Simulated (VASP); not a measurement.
# MoS2 in VASP: single point with PBEsol+D4

Aim: the single point of MoS2 with PBEsol+D4.

Program: VASP 6.6.1. These are calculated values, not measurements. Logs are shortened: lines on timing, memory, paths and dates and some standing lists are left out, and cuts for length are marked.

## (1) The cell of the first run

The cell holds a slab with vacuum, 9 atoms: a = 5.413 Å, b = 5.413 Å, c = 32.360 Å, α = 90.00°, β = 90.00°, γ = 120.00°.

## (2) Single point, PBEsol+D4

The input, INCAR:

```
ALGO = Normal
DIPOL = 0.5 0.5 0.583
EDIFF = 1E-6
ENCUT = 400
GGA = PS
GGA_COMPAT = False
IDIPOL = 3
ISIF = 2
ISMEAR = 0
IVDW = 13
LASPH = True
LCHARG = True
LDIPOL = True
LELF = True
LREAL = False
LVACPOTAV = True
LVHAR = True
LWAVE = False
NBANDS = 49
NELM = 120
NELMDL = -8
PREC = Accurate
SIGMA = 0.04
```

The input, KPOINTS:

```
k-points
0
Gamma
  9 9 1
```

The input, POSCAR:

```
MoS2
1.0
    0.0000000285      5.4129557815      0.0000000000
   -4.6877572306     -2.7064778661      0.0000000000
    0.0000000000      0.0000000000     32.3597298727
S Mo
6 3
Direct
    0.8333333333      0.1666666667      0.5325859318
    0.5000000000      0.5000000000      0.5327331131
    0.1666666667      0.8333333333      0.5376729972
    0.8333333333      0.1666666667      0.6319877039
    0.5000000000      0.5000000000      0.6321252311
    0.1666666667      0.8333333333      0.6320260488
    0.1674129748      0.4990955674      0.5840817933
    0.8316825926      0.8325870252      0.5840817933
    0.5009044326      0.1683174074      0.5840817933
```

Potentials or basis: VASP PAW PBE potentials, release 64 (S, Mo_sv).

Launch:

```sh
$ cat potpaw_PBE.64/S/POTCAR potpaw_PBE.64/Mo_sv/POTCAR > POTCAR
$ mpirun -np 1 vasp_std > vasp.out
```

OUTCAR:

```text
EDIFF = 1E-6
   ENCUT = 400
   GGA = PS
   ISIF = 2
   ISMEAR = 0
   IVDW = 13
   LASPH = True
   LREAL = False
   NELM = 120
   NELMDL = -8
   PREC = Accurate

 ion  position               nearest neighbor table
   1  0.833  0.167  0.533-   9 2.46   7 2.46   8 2.46
   2  0.500  0.500  0.533-   8 2.45   7 2.45   9 2.45
   3  0.167  0.833  0.538-   7 2.35   9 2.35   8 2.35
   4  0.833  0.167  0.632-   9 2.38   7 2.38   8 2.38
   5  0.500  0.500  0.632-   8 2.38   7 2.38   9 2.38
   6  0.167  0.833  0.632-   7 2.38   9 2.38   8 2.38
   7  0.167  0.499  0.584-   3 2.35   5 2.38   4 2.38   6 2.38   2 2.45   1 2.46   8 3.11   9 3.11
                             9 3.12   8 3.12   9 3.14   8 3.14
   8  0.832  0.833  0.584-   3 2.35   5 2.38   4 2.38   6 2.38   2 2.45   1 2.46   7 3.11   9 3.11
                             7 3.12   9 3.12   9 3.14   7 3.14
   9  0.501  0.168  0.584-   3 2.35   5 2.38   4 2.38   6 2.38   2 2.45   1 2.46   8 3.11   7 3.11
                             7 3.12   8 3.12   8 3.14   7 3.14

  LATTYP: Found a hexagonal cell.
 ALAT       =     5.4129557815
 C/A-ratio  =     5.9781995603

  Lattice vectors:

 A1 = (   0.0000000285,   5.4129557815,   0.0000000000)
 A2 = (  -4.6877572306,  -2.7064778661,   0.0000000000)
 A3 = (   0.0000000000,   0.0000000000,  32.3597298727)

Analysis of symmetry for initial positions (statically):
=====================================================================
 Subroutine PRICEL returns:
 Original cell was already a primitive cell.

 Routine SETGRP: Setting up the symmetry group for a
 hexagonal supercell.

 Subroutine GETGRP returns: Found  3 space group operations
 (whereof  1 operations were pure point group operations)
 out of a pool of 24 trial point group operations.

The static configuration has the point symmetry C_1 .
 The point group associated with its full space group is C_3 .

Analysis of symmetry for dynamics (positions and initial velocities):
=====================================================================
 Subroutine PRICEL returns:
 Original cell was already a primitive cell.

 Routine SETGRP: Setting up the symmetry group for a
 hexagonal supercell.

 Subroutine GETGRP returns: Found  3 space group operations
 (whereof  1 operations were pure point group operations)
 out of a pool of 24 trial point group operations.

The dynamic configuration has the point symmetry C_1 .
 The point group associated with its full space group is C_3 .

 Subroutine INISYM returns: Found  3 space group operations
 (whereof  1 operations are pure point group operations),
 and found     1 'primitive' translations

----------------------------------------------------------------------------------------

                                     Primitive cell

  volume of cell :     821.1159

  direct lattice vectors                    reciprocal lattice vectors
     0.000000029  5.412955782  0.000000000    -0.106660813  0.184741949  0.000000000
    -4.687757231 -2.706477866  0.000000000    -0.213321628  0.000000001  0.000000000
     0.000000000  0.000000000 32.359729873     0.000000000  0.000000000  0.030902607

  length of vectors
     5.412955782  5.412955782 32.359729873     0.213321628  0.213321628  0.030902607

  position of ions in fractional coordinates (direct lattice)
     0.833333333  0.166666667  0.532585932
     0.500000000  0.500000000  0.532733113
     0.166666667  0.833333333  0.537672997
     0.833333333  0.166666667  0.631987704
     0.500000000  0.500000000  0.632125231
     0.166666667  0.833333333  0.632026049
     0.167412975  0.499095567  0.584081793
     0.831682593  0.832587025  0.584081793
     0.500904433  0.168317407  0.584081793

  ion indices of the primitive-cell ions
   primitive index   ion index
                 1           1
                 2           2
                 3           3
                 4           4
                 5           5
                 6           6
                 7           7
                 8           8
                 9           9

----------------------------------------------------------------------------------------

 KPOINTS: k-points

Automatic generation of k-mesh.
 Grid dimensions read from file:
 generate k-points for:    9    9    1

 Generating k-lattice:

  Cartesian coordinates                     Fractional coordinates (reciprocal lattice)
    -0.011851201  0.020526883  0.000000000     0.111111111  0.000000000  0.000000000
    -0.023702403  0.000000000  0.000000000     0.000000000  0.111111111  0.000000000
     0.000000000  0.000000000  0.030902607     0.000000000  0.000000000  1.000000000

  Length of vectors
     0.023702403  0.023702403  0.030902607

  Shift w.r.t. Gamma in fractional coordinates (k-lattice)
     0.000000000  0.000000000  0.000000000

 Subroutine IBZKPT returns following result:
 ===========================================

 Found     15 irreducible k-points:

 Following reciprocal coordinates:
            Coordinates               Weight
  0.000000  0.000000  0.000000      1.000000
  0.111111 -0.000000  0.000000      6.000000
  0.222222 -0.000000  0.000000      6.000000
  0.333333  0.000000  0.000000      6.000000
  0.444444 -0.000000  0.000000      6.000000
  0.111111  0.111111  0.000000      6.000000
  0.222222  0.111111  0.000000      6.000000
 -0.222222  0.333333  0.000000      6.000000
  0.333333  0.111111  0.000000      6.000000
 -0.333333  0.444444  0.000000      6.000000
  0.444444  0.111111  0.000000      6.000000
  0.222222  0.222222  0.000000      6.000000
  0.333333  0.222222  0.000000      6.000000
 -0.333333 -0.444444  0.000000      6.000000
  0.333333  0.333333  0.000000      2.000000
   k-points           NKPTS =     15   k-points in BZ     NKDIM =     15   number of bands    NBANDS=     49
   number of dos      NEDOS =    301   number of ions     NIONS =      9
   total plane-waves  NPLWV = 279936
   dimension x,y,z NGX =    36 NGY =   36 NGZ =  216
   dimension x,y,z NGXF=    72 NGYF=   72 NGZF=  432
   ions per type =               6   3
   NGX,Y,Z   is equivalent  to a cutoff of  11.06, 11.06, 11.10 a.u.
   NGXF,Y,Z  is equivalent  to a cutoff of  22.11, 22.11, 22.19 a.u.
 SYSTEM =  unknown system
   PREC   = accura    normal or accurate (medium, high low for compatibility)
   ISTART =      0    job   : 0-new  1-cont  2-samecut
   ICHARG =      2    charge: 1-file 2-atom 10-const
   ISPIN  =      1    spin polarized calculation?
   LNONCOLLINEAR =      F non collinear calculations
   LSORBIT =      F    spin-orbit coupling
   LASPH  =      T    aspherical Exc in radial PAW
   ENCUT  =  400.0 eV  29.40 Ry    5.42 a.u.   8.83  8.83 52.77*2*pi/ulx,y,z
   NELM   =    120;   NELMIN=  2; NELMDL= -8     # of ELM steps
   EDIFF  = 0.1E-05   stopping-criterion for ELM
   LREAL  =      F    real-space projection
   EDIFFG = 0.1E-04   stopping-criterion for IOM
   NSW    =      0    number of steps for IOM
   IBRION =     -1    ionic relax: 0-MD 1-quasi-New 2-CG
   NFREE  =      0    steps in history (QN), initial steepest desc. (CG)
   ISIF   =      2    stress and relaxation
   ISYM   =      2    0-nonsym 1-usesym 2-fastsym
   POTIM  = 0.5000    time-step for ionic-motion
   TEBEG  =    0.0;   TEEND  =   0.0 temperature during run
   PSTRESS=    0.0 pullay stress
   NELECT =      78.0000    total number of electrons
   NUPDOWN=      -1.0000    fix difference up-down
   EMIN   =  10.00;   EMAX   =-10.00  energy-range for DOS
   EFERMI =   0.00;   METHOD = LEGACY
   ISMEAR =     0;   SIGMA  =   0.04  broadening in eV -4-tet -1-fermi 0-gaus
   EFERMI_NEDOS =   21; number of points for ismear=-14 and -15
   IALGO  =     38    algorithm
   IMIX   =      4    mixing-type and parameters
     AMIX     =   0.40;   BMIX     =  1.00
     AMIX_MAG =   1.60;   BMIX_MAG =  1.00
  volume/ion in A,a.u.               =      91.24       615.68
  Fermi-wavevector in a.u.,A,eV,Ry     =   0.746973  1.411574  7.591623  0.557969
  Thomas-Fermi vector in A             =   1.842919
   LORBIT       =      0    0 simple, 1 ext, 2 COOP (PROOUT), +10 PAW based schemes
   GGA     = PS    functional components
   LHFCALC =     F    Hartree Fock is set to
   AEXX    =    0.0000 exact exchange contribution
   IVDW    =    13    specifies the selected vdW correction
   LEPSILON=     F    determine dielectric tensor
   LRPA    =     F    only Hartree local field effects (RPA)
 non-spin polarized calculation
 Gauss-broadening in eV      SIGMA  =   0.04
  energy-cutoff  :      400.00
  volume of cell :      821.12
 maximum number of plane-waves:     14956
   NGX = 17   NGY = 17   NGZ =105

 dipolmoment           0.000000      0.000000     -0.001725 electrons x Angstroem

 number of electron      78.0000010 magnetization

 dipolmoment           0.000000      0.000000      0.004489 electrons x Angstroem

 Free energy of the ion-electron system (eV)
  ---------------------------------------------------
  ext. energy  EPLUGINS =         0.00000000
  ---------------------------------------------------
  free energy    TOTEN  =       -70.10125655 eV

  energy without entropy =      -70.10125655  energy(sigma->0) =      -70.10125655

 E-fermi :  -3.0982     XC(G=0):  -2.4391

 val. band max:       -3.4247732891   @ k =   0.0000   0.0000   0.0000
 cond. band min:      -1.5498344302   @ k =   0.4444  -0.0000   0.0000
 fundamental gap:      1.8749388589
 Fermi energy:        -3.0981799343

 k-point     1 :       0.0000    0.0000    0.0000
  band No.  band energies     occupation
      1     -64.1247      2.00000
      2     -64.0705      2.00000
      3     -64.0705      2.00000
      4     -38.4181      2.00000
      5     -38.3779      2.00000
      6     -38.3495      2.00000
[... 41 lines left out ...]
     48       0.0904      0.00000
     49       0.3949      0.00000
[... 726 lines left out ...]
     48       0.1220      0.00000
     49       0.7304      0.00000

------------------------ aborting loop because EDIFF is reached ----------------------------------------

 vacuum level on the upper side and lower side of the slab       (xc-potential included)        -0.087        -0.105

  DFT-D4 for vdW energy calculation

  Edisp (eV):   -1.53567

  FORCE on cell =-STRESS in cart. coord.  units (eV):
  Direction    XX          YY          ZZ          XY          YZ          ZX
  --------------------------------------------------------------------------------------
  -------------------------------------------------------------------------------------
  Total      -1.19501    -1.19501    -3.61952    -0.00000    -0.00000    -0.00000
  in kB      -2.33173    -2.33173    -7.06247    -0.00000    -0.00000    -0.00000
  external pressure =       -3.91 kB  Pullay stress =        0.00 kB

 VOLUME and BASIS-vectors are now :
 -----------------------------------------------------------------------------
  energy-cutoff  :      400.00
  volume of cell :      821.12
      direct lattice vectors                 reciprocal lattice vectors
     0.000000029  5.412955782  0.000000000    -0.106660813  0.184741949  0.000000000
    -4.687757231 -2.706477866  0.000000000    -0.213321628  0.000000001  0.000000000
     0.000000000  0.000000000 32.359729873     0.000000000  0.000000000  0.030902607

 POSITION                                       TOTAL-FORCE (eV/Angst)
 -----------------------------------------------------------------------------------
     -0.78129      4.05972     17.23434         0.000000      0.000000      1.449111
     -2.34388      1.35324     17.23910        -0.000000     -0.000000      1.357771
     -3.90646     -1.35324     17.39895         0.000000      0.000000     -0.632491
     -0.78129      4.05972     20.45095        -0.000000      0.000000      0.052870
     -2.34388      1.35324     20.45540         0.000000      0.000000      0.063633
     -3.90646     -1.35324     20.45219         0.000000      0.000000      0.161754
     -2.33964     -0.44459     18.90073         0.363048      0.127757     -0.817549
     -3.90297      2.24848     18.90073        -0.070883     -0.378287     -0.817549
     -0.78903      2.25583     18.90073        -0.292165      0.250530     -0.817549
 -----------------------------------------------------------------------------------
    total drift:                               -0.000001      0.000000     -0.002433

  FREE ENERGIE OF THE ION-ELECTRON SYSTEM (eV)
  ---------------------------------------------------
  free  energy   TOTEN  =       -71.6369276445 eV

  energy  without entropy=      -71.6369276445  energy(sigma->0) =      -71.63692764

 vacuum level on the upper side and lower side of the slab         2.492         2.460
```

Wall time 27 min (1 thread of Intel Xeon 8259CL, shared host); peak memory 0.74 GiB.

What came out:

| Property | Result |
| --- | --- |
| Free energy | -71.6369 eV |
| Largest force | 1.449 eV/Å |
| Band gap on the k mesh | 1.88 eV |
| Dispersion energy per atom | -0.171 eV |
| Ionisation potential of the upper face | 5.92 eV |

Forces in eV/Å, atoms in the order of the input:
```
S    0.000  0.000  1.449
S    0.000  0.000  1.358
S    0.000  0.000 -0.632
S    0.000  0.000  0.053
S    0.000  0.000  0.064
S    0.000  0.000  0.162
Mo   0.363  0.128 -0.818
Mo  -0.071 -0.378 -0.818
Mo  -0.292  0.251 -0.818
```

Levels at points of the mesh, in eV from the valence-band top:
```tsv
k point	band 36	band 37	band 38	band 39	band 40	band 41	band 42	band 43
(0.00, 0.00, 0.00)	-1.35	-0.19	0.00	0.00	1.89	1.89	2.78	2.78
```

Caveat: the PAW data sets were made with another functional, which shifts forces and pressure a little.
